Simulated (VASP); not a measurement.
# AlN in VASP: a series of runs

The runs below take AlN through single point, with PBE, r2SCAN.

Program: VASP 6.6.1. These are calculated values, not measurements. Logs are shortened: lines on timing, memory, paths and dates and some standing lists are left out, and cuts for length are marked.

### Step 1. The cell of the first run

The cell holds a slab with vacuum, 2 atoms: a = 3.104 Å, b = 3.104 Å, c = 24.600 Å, α = 90.00°, β = 90.00°, γ = 120.00°.

### Step 2. Single point, PBE

File INCAR:

```
SYSTEM = AlN
ALGO     = Normal         ! electronic algorithm
DIPOL    = 0.5 0.5 0.333
EDIFF    = 1E-6           ! SCF threshold, eV
ENCUT    = 520            ! plane-wave cutoff, eV
GGA      = PE             ! functional
GGA_COMPAT= .FALSE.      
IDIPOL   = 3            
ISIF     = 2              ! what is computed and relaxed
ISMEAR   = 0              ! smearing method
LASPH    = .TRUE.         ! aspherical terms in the spheres
LCHARG   = .FALSE.        ! write CHGCAR
LDIPOL   = .TRUE.       
LREAL    = .FALSE.        ! projectors in reciprocal space
LWAVE    = .FALSE.        ! write WAVECAR
NBANDS   = 11             ! bands
NELM     = 120            ! most SCF steps
NELMDL   = -8           
PREC     = Accurate       ! precision mode
SIGMA    = 0.01           ! smearing width, eV
```

File KPOINTS:

```
k-points
0
G
  12 12 1
  0 0 0
```

File POSCAR:

```
AlN
1.0
    3.1042354175      0.0000000000      0.0000000000
   -1.5521177087      2.6883467309      0.0000000000
    0.0000000000      0.0000000000     24.6000000000
Al N
1 1
Direct
    0.3333333333      0.6666666667      0.3333333333
    0.6666666667      0.3333333333      0.3333333333
```

Potentials or basis: VASP PAW PBE potentials, release 64 (Al, N).

Started as:

```bash
$ cat potpaw_PBE.64/Al/POTCAR potpaw_PBE.64/N/POTCAR > POTCAR
$ mpirun -np 1 vasp_std > vasp.out
```

OUTCAR:

```text
SYSTEM = AlN
   EDIFF = 1E-6
   ENCUT = 520
   GGA = PE
   ISIF = 2
   ISMEAR = 0
   LASPH = .TRUE.
   LREAL = .FALSE.
   NELM = 120
   NELMDL = -8
   PREC = Accurate

 ion  position               nearest neighbor table
   1  0.333  0.667  0.333-   2 1.79   2 1.79   2 1.79
   2  0.667  0.333  0.333-   1 1.79   1 1.79   1 1.79

  LATTYP: Found a hexagonal cell.
 ALAT       =     3.1042354175
 C/A-ratio  =     7.9246567001

  Lattice vectors:

 A1 = (   3.1042354175,   0.0000000000,   0.0000000000)
 A2 = (  -1.5521177087,   2.6883467309,   0.0000000000)
 A3 = (   0.0000000000,   0.0000000000,  24.6000000000)

Analysis of symmetry for initial positions (statically):
=====================================================================
 Subroutine PRICEL returns:
 Original cell was already a primitive cell.

 Routine SETGRP: Setting up the symmetry group for a
 hexagonal supercell.

 Subroutine GETGRP returns: Found 12 space group operations
 (whereof  6 operations were pure point group operations)
 out of a pool of 24 trial point group operations.

The static configuration has the point symmetry C_3v.
 The point group associated with its full space group is D_3h.

Analysis of symmetry for dynamics (positions and initial velocities):
=====================================================================
 Subroutine PRICEL returns:
 Original cell was already a primitive cell.

 Routine SETGRP: Setting up the symmetry group for a
 hexagonal supercell.

 Subroutine GETGRP returns: Found 12 space group operations
 (whereof  6 operations were pure point group operations)
 out of a pool of 24 trial point group operations.

The dynamic configuration has the point symmetry C_3v.
 The point group associated with its full space group is D_3h.

 Subroutine INISYM returns: Found 12 space group operations
 (whereof  6 operations are pure point group operations),
 and found     1 'primitive' translations

----------------------------------------------------------------------------------------

                                     Primitive cell

  volume of cell :     205.2934

  direct lattice vectors                    reciprocal lattice vectors
     3.104235417  0.000000000  0.000000000     0.322140516  0.185987914  0.000000000
    -1.552117709  2.688346731  0.000000000     0.000000000  0.371975828  0.000000000
     0.000000000  0.000000000 24.600000000     0.000000000  0.000000000  0.040650407

  length of vectors
     3.104235417  3.104235417 24.600000000     0.371975828  0.371975828  0.040650407

  position of ions in fractional coordinates (direct lattice)
     0.333333333  0.666666667  0.333333333
     0.666666667  0.333333333  0.333333333

  ion indices of the primitive-cell ions
   primitive index   ion index
                 1           1
                 2           2

----------------------------------------------------------------------------------------

 KPOINTS: k-points

Automatic generation of k-mesh.
 Grid dimensions read from file:
 generate k-points for:   12   12    1

 Generating k-lattice:

  Cartesian coordinates                     Fractional coordinates (reciprocal lattice)
     0.026845043  0.015498993  0.000000000     0.083333333 -0.000000000  0.000000000
     0.000000000  0.030997986  0.000000000     0.000000000  0.083333333  0.000000000
     0.000000000  0.000000000  0.040650407     0.000000000  0.000000000  1.000000000

  Length of vectors
     0.030997986  0.030997986  0.040650407

  Shift w.r.t. Gamma in fractional coordinates (k-lattice)
     0.000000000  0.000000000  0.000000000

 Subroutine IBZKPT returns following result:
 ===========================================

 Found     19 irreducible k-points:

 Following reciprocal coordinates:
            Coordinates               Weight
  0.000000  0.000000  0.000000      1.000000
  0.083333  0.000000  0.000000      6.000000
  0.166667  0.000000  0.000000      6.000000
  0.250000 -0.000000  0.000000      6.000000
  0.333333  0.000000  0.000000      6.000000
  0.416667  0.000000  0.000000      6.000000
[... 11 lines left out ...]
  0.333333  0.250000  0.000000     12.000000
  0.333333  0.333333  0.000000      2.000000
   k-points           NKPTS =     19   k-points in BZ     NKDIM =     19   number of bands    NBANDS=     11
   number of dos      NEDOS =    301   number of ions     NIONS =      2
   total plane-waves  NPLWV = 110592
   dimension x,y,z NGX =    24 NGY =   24 NGZ =  192
   dimension x,y,z NGXF=    48 NGYF=   48 NGZF=  384
   ions per type =               1   1
   NGX,Y,Z   is equivalent  to a cutoff of  12.85, 12.85, 12.98 a.u.
   NGXF,Y,Z  is equivalent  to a cutoff of  25.71, 25.71, 25.95 a.u.
 SYSTEM =  AlN
   PREC   = accura    normal or accurate (medium, high low for compatibility)
   ISTART =      0    job   : 0-new  1-cont  2-samecut
   ICHARG =      2    charge: 1-file 2-atom 10-const
   ISPIN  =      1    spin polarized calculation?
   LNONCOLLINEAR =      F non collinear calculations
   LSORBIT =      F    spin-orbit coupling
   LASPH  =      T    aspherical Exc in radial PAW
   ENCUT  =  520.0 eV  38.22 Ry    6.18 a.u.   5.77  5.77 45.74*2*pi/ulx,y,z
   NELM   =    120;   NELMIN=  2; NELMDL= -8     # of ELM steps
   EDIFF  = 0.1E-05   stopping-criterion for ELM
   LREAL  =      F    real-space projection
   EDIFFG = 0.1E-04   stopping-criterion for IOM
   NSW    =      0    number of steps for IOM
   IBRION =     -1    ionic relax: 0-MD 1-quasi-New 2-CG
   NFREE  =      0    steps in history (QN), initial steepest desc. (CG)
   ISIF   =      2    stress and relaxation
   ISYM   =      2    0-nonsym 1-usesym 2-fastsym
   POTIM  = 0.5000    time-step for ionic-motion
   TEBEG  =    0.0;   TEEND  =   0.0 temperature during run
   PSTRESS=    0.0 pullay stress
   NELECT =       8.0000    total number of electrons
   NUPDOWN=      -1.0000    fix difference up-down
   EMIN   =  10.00;   EMAX   =-10.00  energy-range for DOS
   EFERMI =   0.00;   METHOD = LEGACY
   ISMEAR =     0;   SIGMA  =   0.01  broadening in eV -4-tet -1-fermi 0-gaus
   EFERMI_NEDOS =   21; number of points for ismear=-14 and -15
   IALGO  =     38    algorithm
   IMIX   =      4    mixing-type and parameters
     AMIX     =   0.40;   BMIX     =  1.00
     AMIX_MAG =   1.60;   BMIX_MAG =  1.00
  volume/ion in A,a.u.               =     102.65       692.69
  Fermi-wavevector in a.u.,A,eV,Ry     =   0.555026  1.048847  4.191324  0.308054
  Thomas-Fermi vector in A             =   1.588585
   LORBIT       =      0    0 simple, 1 ext, 2 COOP (PROOUT), +10 PAW based schemes
   GGA     = PE    functional components
   LHFCALC =     F    Hartree Fock is set to
   AEXX    =    0.0000 exact exchange contribution
   IVDW    =     0    specifies the selected vdW correction
   LEPSILON=     F    determine dielectric tensor
   LRPA    =     F    only Hartree local field effects (RPA)
 non-spin polarized calculation
 Gauss-broadening in eV      SIGMA  =   0.01
  energy-cutoff  :      520.00
  volume of cell :      205.29
 maximum number of plane-waves:      5560
 NGX is ok and might be reduce to    24
   NGX = 11   NGY = 11   NGZ = 91

 dipolmoment           0.000000      0.000000     -0.000003 electrons x Angstroem

 number of electron       7.9999998 magnetization

 dipolmoment           0.000000      0.000000      0.000006 electrons x Angstroem

 Free energy of the ion-electron system (eV)
  ---------------------------------------------------
  ext. energy  EPLUGINS =         0.00000000
  ---------------------------------------------------
  free energy    TOTEN  =       -13.86305761 eV

  energy without entropy =      -13.86305761  energy(sigma->0) =      -13.86305761

 E-fermi :  -4.1181     XC(G=0):  -1.7218

 val. band max:       -4.1656902962   @ k =   0.3333   0.3333   0.0000
 cond. band min:      -1.1969292680   @ k =   0.0000   0.0000   0.0000
 fundamental gap:      2.9687610282
 Fermi energy:        -4.1180785441

 k-point     1 :       0.0000    0.0000    0.0000
  band No.  band energies     occupation
      1     -17.9052      2.00000
      2      -6.4645      2.00000
      3      -4.8561      2.00000
      4      -4.8561      2.00000
      5      -1.1969      0.00000
      6       0.7149      0.00000
      7       1.1335      0.00000
      8       1.6310      0.00000
      9       1.6596      0.00000
     10       2.7623      0.00000
     11       2.8609      0.00000

 k-point     2 :       0.0833    0.0000    0.0000
  band No.  band energies     occupation
      1     -17.8288      2.00000
      2      -6.3679      2.00000
      3      -5.2390      2.00000
      4      -4.9121      2.00000
      5      -0.9419      0.00000
      6       0.8308      0.00000
      7       1.2833      0.00000
      8       1.7913      0.00000
      9       1.7987      0.00000
     10       2.9344      0.00000
     11       2.9680      0.00000

 k-point     3 :       0.1667    0.0000    0.0000
  band No.  band energies     occupation
      1     -17.6099      2.00000
      2      -6.1253      2.00000
      3      -6.0867      2.00000
      4      -5.0596      2.00000
      5      -0.3506      0.00000
      6       1.1533      0.00000
      7       1.7249      0.00000
      8       2.1785      0.00000
      9       2.2711      0.00000
     10       3.2654      0.00000
     11       3.4145      0.00000
[... 197 lines left out ...]
 k-point    18 :       0.3333    0.2500    0.0000
  band No.  band energies     occupation
      1     -16.3401      2.00000
      2      -8.3703      2.00000
      3      -7.1903      2.00000
      4      -4.2598      2.00000
      5       1.7921      0.00000
      6       3.6403      0.00000
      7       4.6341      0.00000
      8       4.8033      0.00000
      9       6.3788      0.00000
     10       6.4549      0.00000
     11       6.6766      0.00000

 k-point    19 :       0.3333    0.3333    0.0000
  band No.  band energies     occupation
      1     -16.2811      2.00000
      2      -7.9884      2.00000
      3      -7.7997      2.00000
      4      -4.1657      2.00000
      5       1.9475      0.00000
      6       4.0586      0.00000
      7       4.1888      0.00000
      8       5.0991      0.00000
      9       6.5652      0.00000
     10       7.4085      0.00000
     11       7.8732      0.00000

------------------------ aborting loop because EDIFF is reached ----------------------------------------

 vacuum level on the upper side and lower side of the slab       (xc-potential included)        -0.008        -0.008

  FORCE on cell =-STRESS in cart. coord.  units (eV):
  Direction    XX          YY          ZZ          XY          YZ          ZX
  --------------------------------------------------------------------------------------
  -------------------------------------------------------------------------------------
  Total        0.7939413      0.7939413     -0.0121699      0.0000000      0.0000000     -0.0000000
  in kB        6.1961784      6.1961784     -0.0949783      0.0000000      0.0000000     -0.0000000
  external PRESSURE =       4.0991262 kB  Pullay stress =       0.0000000 kB

 VOLUME and BASIS-vectors are now :
 -----------------------------------------------------------------------------
  energy-cutoff  :      520.00
  volume of cell :      205.29
      direct lattice vectors                 reciprocal lattice vectors
     3.104235417  0.000000000  0.000000000     0.322140516  0.185987914  0.000000000
    -1.552117709  2.688346731  0.000000000     0.000000000  0.371975828  0.000000000
     0.000000000  0.000000000 24.600000000     0.000000000  0.000000000  0.040650407

 POSITION                                       TOTAL-FORCE (eV/Angst)
 -----------------------------------------------------------------------------------
     -0.00000      1.79223      8.20000         0.000000      0.000000      0.000000
      1.55212      0.89612      8.20000        -0.000000     -0.000000     -0.000000
 -----------------------------------------------------------------------------------
    total drift:                               -0.000001      0.000000      0.000042

  FREE ENERGIE OF THE ION-ELECTRON SYSTEM (eV)
  ---------------------------------------------------
  free  energy   TOTEN  =       -13.8630576117 eV

  energy  without entropy=      -13.8630576117  energy(sigma->0) =      -13.86305761

 vacuum level on the upper side and lower side of the slab         1.144         1.144
```

Wall time 2.1 min (1 thread of Intel Xeon 8259CL, shared host); peak memory 0.32 GiB.

What came out:

* Free energy: -13.8631 eV
* Band gap on the k mesh: 2.97 eV, indirect (least direct gap 3.66 eV)

Levels at points of the mesh, in eV from the valence-band top:
| k point | band 1 | band 2 | band 3 | band 4 | band 5 | band 6 | band 7 | band 8 | band 9 |
| --- | --- | --- | --- | --- | --- | --- | --- | --- | --- |
| (0.00, 0.00, 0.00) | -13.74 | -2.30 | -0.69 | -0.69 | 2.97 | 4.88 | 5.30 | 5.80 | 5.83 |
| (0.50, 0.00, 0.00) | -12.31 | -4.86 | -1.43 | -0.30 | 5.37 | 6.27 | 8.41 | 9.61 | 9.95 |

### Step 3. Single point, r2SCAN

POSCAR is that of step 2.

File INCAR.step1:

```
PREC     = Accurate       # precision mode
ENCUT    = 580            # plane-wave cutoff, eV
ISMEAR   = 0              # smearing method
SIGMA    = 0.01           # smearing width, eV
LREAL    = F              # projectors in reciprocal space
LASPH    = T              # aspherical terms in the spheres
NELM     = 120            # most SCF steps
LDIPOL   = T            
IDIPOL   = 3            
DIPOL    = 0.5 0.5 0.333
NBANDS   = 11             # bands
GGA      = PE             # functional
ALGO     = Normal         # electronic algorithm
EDIFF    = 1E-5           # SCF threshold, eV
LWAVE    = T              # write WAVECAR
LCHARG   = F              # write CHGCAR
GGA_COMPAT= F            
NELMDL   = -8
```

File INCAR.step2:

```
PREC     = Accurate       # precision mode
ENCUT    = 580            # plane-wave cutoff, eV
EDIFF    = 1E-6           # SCF threshold, eV
ISMEAR   = 0              # smearing method
SIGMA    = 0.01           # smearing width, eV
LREAL    = F              # projectors in reciprocal space
LASPH    = T              # aspherical terms in the spheres
NELM     = 120            # most SCF steps
ALGO     = Normal         # electronic algorithm
ISIF     = 2              # what is computed and relaxed
LWAVE    = F              # write WAVECAR
LCHARG   = T              # write CHGCAR
LDIPOL   = T            
IDIPOL   = 3            
DIPOL    = 0.5 0.5 0.333
METAGGA  = R2SCAN         # meta-GGA
LMIXTAU  = T            
LELF     = T              # ELF
LVHAR    = T            
LVACPOTAV= T            
NBANDS   = 11             # bands
ISTART   = 1            
GGA_COMPAT= F
```

File KPOINTS:

```
Automatic mesh
0
Gamma
  12 12 1
```

Potentials or basis: VASP PAW PBE potentials, release 64 (Al, N).

Started as:

```bash
$ cat potpaw_PBE.64/Al/POTCAR potpaw_PBE.64/N/POTCAR > POTCAR
$ cp INCAR.step1 INCAR
$ mpirun -np 1 vasp_std > vasp.out
$ cp INCAR.step2 INCAR
$ mpirun -np 1 vasp_std > vasp.out
```

Wall time 6.8 min (1 thread of Intel Xeon 8259CL, shared host); peak memory 0.39 GiB.

The run converged. Its results:

```
Free energy            : -18.0336 eV
Band gap on the k mesh : 3.47 eV, indirect (least direct gap 4.17 eV)
```

Levels at points of the mesh, in eV from the valence-band top:
```csv
k point,band 2,band 3,band 4,band 5,band 6,band 7
"(0.00, 0.00, 0.00)",-2.33,-0.70,-0.70,3.47,5.39,5.60
"(0.50, 0.00, 0.00)",-4.88,-1.44,-0.30,5.98,6.99,9.09
```

Caveat: the PAW data sets were made with another functional, which shifts forces and pressure a little.
